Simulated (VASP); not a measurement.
Si2Bi2Se: single point with PBE

Si2Bi2Se:

```
Si Bi Se
1.0
     4.22334    0.00000    0.00000
    -2.11167    3.65752    0.00000
     0.00000    0.00000    9.44320
Si Bi Se
2 2 1
Direct
  0.33333 0.66667 0.00000
  0.66667 0.33333 0.00000
  0.00000 0.00000 0.21949
  0.00000 0.00000 0.78051
  0.00000 0.00000 0.50000
```

The cell was generated, and may not be a known phase.

```yaml
Program: VASP 6.6.1
Task: single point
Functional: PBE
Potentials_or_basis: VASP PAW PBE potentials, release 64 (Si, Bi_d, Se)
Cutoff: 500 eV
k_mesh: 3 × 3 × 2
Occupations: gaussian, width 0.15 eV
Spin: no spin polarisation
Dipole_correction: no
Further_INCAR_settings: ALGO = Normal; EDIFF = 1e-06; NBANDS = 30
```

The pressure is 0.1 GPa. The largest force is 0.038 eV/Å and the band gap on the k mesh is zero (bands 22 and 23 overlap by 1.21 eV).

Forces on the atoms (eV/Å):
```
Si   0.000  0.000  0.000
Si   0.000  0.000  0.000
Bi   0.000  0.000  0.038
Bi   0.000  0.000 -0.038
Se   0.000  0.000  0.000
```

Stress tensor (GPa, compression positive):
```
0.01 0.00 0.00
0.00 0.01 0.00
0.00 0.00 0.42
```

Levels at points of the mesh, in eV from the Fermi level:
| k point | band 19 | band 20 | band 21 | band 22 | band 23 | band 24 | band 25 | band 26 |
| --- | --- | --- | --- | --- | --- | --- | --- | --- |
| (0.00, 0.00, 0.00) | -1.31 | -1.31 | -0.08 | -0.08 | 0.01 | 0.79 | 0.96 | 0.96 |
| (0.00, 0.00, 0.50) | -1.39 | -0.97 | -0.97 | -0.80 | -0.80 | 1.66 | 1.66 | 2.41 |

Wall time 34 s on 1 thread of Intel(R) Xeon(R) Processor (Emerald Rapids), on a shared host, peak memory 0.25 GiB.

Caveat: the k points lie up to 0.57 Å⁻¹ apart, too coarse for converged energies and pressures of a metal; spin-orbit coupling is left out, which moves the levels of the heavy elements.
